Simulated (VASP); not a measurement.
Runs of VASP 6.6.1 on Ge. The structure is that of space group Fd-3m (No. 227), or close to it. The cells are those of the table. 

| cell | gap on the mesh (eV) | pressure (GPa) |
| --- | --- | --- |
| a = 4.001 Å, angles 60.0°, 2 atoms | none | (a) |
| a = 4.061, b = 4.061, c = 4.121 Å, angles 59.5, 59.5, 61.0°, 2 atoms | none | -3.3 |
| a = 3.981, b = 3.981, c = 3.961 Å, angles 60.2, 60.2, 59.7°, 2 atoms | (b) | 1.9 |
| a = 3.941, b = 3.941, c = 3.881 Å, angles 60.5, 60.5, 59.0°, 2 atoms | 0.21 | 5.3 |

Alike in all rows: task single point; level PBEsol; potentials or basis VASP PAW PBE potentials, release 64 (Ge_d); no spin polarisation; k mesh 6 × 6 × 6; cutoff (eV) 500; smearing fermi-dirac 0.05 eV.

Problem. Fill in the values left out.

Solution. (a) 0.2; (b) 0.15.

Caveats: the PAW data sets were made with another functional, which shifts forces and pressure a little; semilocal functionals underestimate gaps, and a narrow one can read as zero (at least some runs); the cell stands under tension (at least some runs); the cell stands under pressure (at least some runs).

A k mesh can miss the band edges, and the runs leave out spin-orbit coupling on Ge.

A gap of «none» marks levels without a gap at the run's occupations.

Timing: 4 timed runs behind this (PBEsol single point; inputs of 2 atoms) needed 17 to 27 s of wall time each, on one MPI rank of Intel Xeon (Emerald Rapids) or Intel Xeon 8481C. Launch command: `mpirun -np 1 vasp_std > vasp.out`. The hosts were shared with other jobs.
